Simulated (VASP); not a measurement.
Wanted: the native input for a VASP 6.6.1 run.

```yaml
Task: single point
Functional: PBE
Potentials_or_basis: VASP PAW PBE potentials, release 64 (Ni, Al)
Cutoff: 520 eV
k_mesh: 13 × 9 × 1
Occupations: fermi-dirac, width 0.1 eV
Spin: no spin polarisation
Dipole_correction: yes
Further_INCAR_settings: ALGO = Normal; EDIFF = 1e-07; NBANDS = 36
```

The structure of AlNi lies in POSCAR:

```
AlNi
1.0
    2.8935740661      0.0000000000      0.0000000000
    0.0000000000      4.0921316880      0.0000000000
    0.0000000000      0.0000000000     19.2892000000
Ni Al
4 4
Direct
    0.7500000000      0.0000000000      0.3457396759
    0.7500000000      0.5000000000      0.4487514985
    0.7500000000      0.0000000000      0.5512473384
    0.7500000000      0.5000000000      0.6542609069
    0.2500000000      0.5000000000      0.3369765263
    0.2500000000      0.0000000000      0.4460916077
    0.2500000000      0.5000000000      0.5539076422
    0.2500000000      0.0000000000      0.6630234737
```

One way to write it, as run:

INCAR

```
SYSTEM = AlNi
ALGO = Normal
DIPOL = 0.5 0.5 0.500
EDIFF = 1E-7
ENCUT = 520
GGA = PE
IDIPOL = 3
ISIF = 2
ISMEAR = -1
LASPH = .TRUE.
LCHARG = .FALSE.
LDIPOL = .TRUE.
LREAL = .FALSE.
LWAVE = .FALSE.
NBANDS = 36
NELM = 80
PREC = Accurate
SIGMA = 0.1
```

KPOINTS

```
k-points
0
G
  13 9 1
  0 0 0
```

Potentials or basis: VASP PAW PBE potentials, release 64 (Ni, Al).

Launch:

```bash
$ cat potpaw_PBE.64/Ni/POTCAR potpaw_PBE.64/Al/POTCAR > POTCAR
$ mpirun -np 1 vasp_std > vasp.out
```

It gave:

```
Largest force          : 0.015 eV/Å
Band gap on the k mesh : zero (bands 26 and 27 overlap by 1.22 eV)
```

Run time: 4.6 min on 1 thread of Intel(R) Xeon(R) Platinum 8488C (Sapphire Rapids), on a shared host, peak memory 0.45 GiB.
